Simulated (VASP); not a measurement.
# MgS (F-43m) in VASP: single point with PBEsol

Aim: the single point of MgS with PBEsol.

Everything below comes from runs of VASP 6.6.1. Logs are shortened: lines on timing, memory, paths and dates and some standing lists are left out, and cuts for length are marked.

## 1. The cell of the first run

Symmetry: F-43m, No. 216, cubic system. Conventional cell: a = 5.595 Å, b = 5.595 Å, c = 5.595 Å, α = 90.00°, β = 90.00°, γ = 90.00°. Within 3.2 Å of Mg (site symmetry -43m) lie 4 S at 2.42 Å. Within 3.2 Å of S (site symmetry -43m) lie 4 Mg at 2.42 Å.

## 2. Single point, PBEsol, non-collinear spin, zero start, spin-orbit coupling

The input, INCAR:

```
SYSTEM = MgS
  PREC = Accurate
  ENCUT = 600
  EDIFF = 1E-6
  ISMEAR = 0
  SIGMA = 0.01
  LREAL = .FALSE.
  LASPH = .TRUE.
  NELM = 200
  ALGO = Normal
  ISIF = 2
  LWAVE = .FALSE.
  LCHARG = .FALSE.
  MAGMOM = 0 0 0 0 0 0
  LORBIT = 11
  LSORBIT = .TRUE.
  GGA_COMPAT = .FALSE.
  LORBMOM = .TRUE.
  GGA = PS
  NBANDS = 20
```

The input, KPOINTS:

```
Automatic mesh
0
G
  6 6 6
  0 0 0
```

The input, POSCAR:

```
MgS
1.0
    0.0000000000      2.7974445220      2.7974445220
    2.7974445220      0.0000000000      2.7974445220
    2.7974445220      2.7974445220      0.0000000000
Mg S
1 1
Direct
    0.0000000000      0.0000000000      0.0000000000
    0.2500000000      0.2500000000      0.2500000000
```

Potentials or basis: VASP PAW PBE potentials, release 64 (Mg, S).

Run with:

```bash
> cat potpaw_PBE.64/Mg/POTCAR potpaw_PBE.64/S/POTCAR > POTCAR
> mpirun -np 1 vasp_ncl > vasp.out
```

OUTCAR:

```text
SYSTEM = MgS
   PREC = Accurate
   ENCUT = 600
   EDIFF = 1E-6
   ISMEAR = 0
   LREAL = .FALSE.
   LASPH = .TRUE.
   NELM = 200
   ISIF = 2
   LORBIT = 11
   LSORBIT = .TRUE.
   GGA = PS

 ion  position               nearest neighbor table
   1  0.000  0.000  0.000-   2 2.42   2 2.42   2 2.42   2 2.42
   2  0.250  0.250  0.250-   1 2.42   1 2.42   1 2.42   1 2.42

  LATTYP: Found a face centered cubic cell.
 ALAT       =     5.5948890440

  Lattice vectors:

 A1 = (   0.0000000000,   2.7974445220,   2.7974445220)
 A2 = (   2.7974445220,   0.0000000000,   2.7974445220)
 A3 = (   2.7974445220,   2.7974445220,   0.0000000000)

Analysis of symmetry for initial positions (statically):
=====================================================================
 Subroutine PRICEL returns:
 Original cell was already a primitive cell.

 Routine SETGRP: Setting up the symmetry group for a
 face centered cubic supercell.

 Subroutine GETGRP returns: Found 24 space group operations
 (whereof 24 operations were pure point group operations)
 out of a pool of 48 trial point group operations.

The static configuration has the point symmetry T_d .

Analysis of symmetry for dynamics (positions and initial velocities):
=====================================================================
 Subroutine PRICEL returns:
 Original cell was already a primitive cell.

 Routine SETGRP: Setting up the symmetry group for a
 face centered cubic supercell.

 Subroutine GETGRP returns: Found 24 space group operations
 (whereof 24 operations were pure point group operations)
 out of a pool of 48 trial point group operations.

The dynamic configuration has the point symmetry T_d .

Analysis of structural, dynamic, and magnetic symmetry:
=====================================================================
 Subroutine PRICEL returns:
 Original cell was already a primitive cell.

 Routine SETGRP: Setting up the symmetry group for a
 face centered cubic supercell.

 Subroutine GETGRP returns: Found 24 space group operations
 (whereof 24 operations were pure point group operations)
 out of a pool of 48 trial point group operations.

The overall configuration has the point symmetry T_d .

 Subroutine INISYM returns: Found 24 space group operations
 (whereof 24 operations are pure point group operations),
 and found     1 'primitive' translations

----------------------------------------------------------------------------------------

[... 678 lines left out ...]
 -----------------------------------------------------------------------------------
    total drift:                               -0.000000     -0.000000     -0.000000

  FREE ENERGIE OF THE ION-ELECTRON SYSTEM (eV)
  ---------------------------------------------------
  free  energy   TOTEN  =        -8.9110720445 eV

  energy  without entropy=       -8.9110720445  energy(sigma->0) =       -8.91107204

 orbital moment (x)

 # of ion     p       d       tot
 ----------------------------------------
  1        -0.000  -0.000  -0.000
  2         0.000   0.000   0.000
 ----------------------------------------
            0.000  -0.000  -0.000

 orbital moment (y)

 # of ion     p       d       tot
 ----------------------------------------
  1        -0.000   0.000  -0.000
  2         0.000   0.000   0.000
 ----------------------------------------
           -0.000   0.000  -0.000

 orbital moment (z)

 # of ion     p       d       tot
 ----------------------------------------
  1         0.000  -0.000  -0.000
  2         0.000   0.000   0.000
 ----------------------------------------
            0.000  -0.000  -0.000

 Spin-Orbit-Coupling matrix elements

 Ion:    1  E_soc:     -0.0000476
 l=   1
     0.0000000    -0.0000079    -0.0000079
    -0.0000079     0.0000000    -0.0000079
    -0.0000079    -0.0000079     0.0000000
 l=   2
     0.0000000    -0.0000000     0.0000000    -0.0000000    -0.0000000
    -0.0000000     0.0000000    -0.0000000    -0.0000000    -0.0000000
     0.0000000    -0.0000000     0.0000000    -0.0000000     0.0000000
    -0.0000000    -0.0000000    -0.0000000     0.0000000    -0.0000000
    -0.0000000    -0.0000000     0.0000000    -0.0000000     0.0000000
 l=   3
     0.0000000     0.0000000     0.0000000     0.0000000     0.0000000     0.0000000     0.0000000
     0.0000000     0.0000000     0.0000000     0.0000000     0.0000000     0.0000000     0.0000000
     0.0000000     0.0000000     0.0000000     0.0000000     0.0000000     0.0000000     0.0000000
     0.0000000     0.0000000     0.0000000     0.0000000     0.0000000     0.0000000     0.0000000
     0.0000000     0.0000000     0.0000000     0.0000000     0.0000000     0.0000000     0.0000000
     0.0000000     0.0000000     0.0000000     0.0000000     0.0000000     0.0000000     0.0000000
     0.0000000     0.0000000     0.0000000     0.0000000     0.0000000     0.0000000     0.0000000

 Ion:    2  E_soc:     -0.0016367
 l=   1
     0.0000000    -0.0002728    -0.0002728
    -0.0002728     0.0000000    -0.0002728
    -0.0002728    -0.0002728     0.0000000
 l=   2
     0.0000000     0.0000000     0.0000000     0.0000000     0.0000000
     0.0000000     0.0000000     0.0000000     0.0000000     0.0000000
     0.0000000     0.0000000     0.0000000     0.0000000     0.0000000
     0.0000000     0.0000000     0.0000000     0.0000000     0.0000000
     0.0000000     0.0000000     0.0000000     0.0000000     0.0000000
 l=   3
     0.0000000     0.0000000     0.0000000     0.0000000     0.0000000     0.0000000     0.0000000
     0.0000000     0.0000000     0.0000000     0.0000000     0.0000000     0.0000000     0.0000000
     0.0000000     0.0000000     0.0000000     0.0000000     0.0000000     0.0000000     0.0000000
     0.0000000     0.0000000     0.0000000     0.0000000     0.0000000     0.0000000     0.0000000
     0.0000000     0.0000000     0.0000000     0.0000000     0.0000000     0.0000000     0.0000000
     0.0000000     0.0000000     0.0000000     0.0000000     0.0000000     0.0000000     0.0000000
     0.0000000     0.0000000     0.0000000     0.0000000     0.0000000     0.0000000     0.0000000

 total charge

# of ion       s       p       d       tot
------------------------------------------
    1        0.169   0.155   0.042   0.365
    2        1.305   2.500   0.000   3.805
--------------------------------------------------
tot          1.474   2.655   0.042   4.170

 magnetization (x)

# of ion       s       p       d       tot
------------------------------------------
    1        0.000   0.000   0.000   0.000
    2       -0.000   0.000   0.000  -0.000
--------------------------------------------------
tot         -0.000   0.000   0.000  -0.000

 magnetization (y)

# of ion       s       p       d       tot
------------------------------------------
    1        0.000   0.000   0.000   0.000
    2       -0.000   0.000   0.000  -0.000
--------------------------------------------------
tot         -0.000   0.000   0.000  -0.000

 magnetization (z)

# of ion       s       p       d       tot
------------------------------------------
    1       -0.000  -0.000   0.000  -0.000
    2       -0.000  -0.000   0.000  -0.000
--------------------------------------------------
tot         -0.000  -0.000   0.000  -0.000
```

stdout:

```text
POSCAR found type information on POSCAR MgS
 POSCAR found :  2 types and       2 ions
 scaLAPACK will be used
 -----------------------------------------------------------------------------
|                                                                             |
|                                                                             |
|     You enforced a specific xc type in the INCAR file but a different       |
|     I HOPE YOU KNOW WHAT YOU ARE DOING!                                     |
|                                                                             |
 -----------------------------------------------------------------------------

 LDA part: xc-table for (Slater+PW92), standard interpolation
 POSCAR, INCAR and KPOINTS ok, starting setup
 FFT: planning ... GRIDC
 FFT: planning ... GRID_SOFT
 FFT: planning ... GRID
 WAVECAR not read
 entering main loop
```

Run time: 29 s. Hardware: 1 thread of Intel Xeon (Emerald Rapids), shared host; peak memory 0.32 GiB.

What came out:

- Free energy: -8.9111 eV
- Pressure: 1.8 GPa
- Net moment: 0.00 μB per cell
- Valence electrons inside the program's atomic spheres: Mg 0.36; S 3.81

Moments on the atoms (μB; x, y, z):
```
Mg  0.00 0.00 0.00
S   0.00 0.00 0.00
```

Caveat: the PAW data sets were made with another functional, which shifts forces and pressure a little.
